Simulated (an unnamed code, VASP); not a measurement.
**One calculation of NbTe, two programs**

INCAR

```
  PREC = Accurate
  ENCUT = 520
  EDIFF = 1E-7
  ISMEAR = -1
  SIGMA = 0.05
  LREAL = False
  LASPH = True
  NELM = 80
  ALGO = Normal
  ISIF = 2
  LWAVE = False
  LCHARG = True
  GGA = PE
  LELF = True
  LVHAR = True
  NBANDS = 16
```

KPOINTS

```
Automatic mesh
0
Gamma
  6 6 5
```

The input POSCAR:

```
NbTe
1.0
    3.7029700000      0.0000000000      0.0000000000
   -1.8514900000      3.2068700000      0.0000000000
    0.0000000000      0.0000000000      3.6942100000
Nb Te
1 1
Direct
    0.0207000000      0.0233400000      0.5054400000
    0.7010636628      0.3329773222      0.9915500000
```

Input for the unnamed code:

```yaml
crystal:
  lattice:
    - [3.70297, 0.0, 0.0]
    - [-1.85149, 3.20687, 0.0]
    - [0.0, 0.0, 3.69421]
  atoms:
    - { symbol: Nb, position: [0.0207, 0.02334, 0.50544] }
    - { symbol: Te, position: [0.7010636627618425, 0.332977322155248, 0.99155] }
basis:
  ecutwfc: 540.0
  xc_grid: 2
kpoints:
  mp_grid:
    grid: [6, 6, 5]
hamiltonian:
  xc: pbe
scf:
  convergence:
    dr2_threshold: 1.0e-09
  occupations:
    method: fermi_dirac
    width: 0.05
output:
  forces: true
  stress: true
```

Alike in both runs: task single point; functional PBE; k mesh 6 × 6 × 5; occupations fermi-dirac, width 0.05 eV; no spin polarisation.

```csv
,VASP,unnamed code
version,VASP 6.6.1,unnamed code
potentials or method,"VASP PAW PBE potentials, release 64 (Nb_sv, Te), cutoff 520 eV","plane waves, PAW"
valence electrons in the cell,19,29
```

|  | VASP | unnamed code | unnamed code less VASP |
| --- | --- | --- | --- |
| pressure (GPa) | 0.1 | 0.3 | +0.22 |
| traceless stress, the component that is largest in VASP (GPa) | -2.28 | -2.30 | -0.021 |
| rms of the force components (eV/Å) | 0.775 | 0.779 | +0.0034 |

Atom by atom the forces differ by 0.003 eV/Å (rms over components). VASP's potentials hold 19 valence electrons a cell and the unnamed code's 29, so a difference there can come from the potentials and not from the codes. The unnamed code's warnings: stress scf threshold loose.

Neither program's run includes spin-orbit coupling.
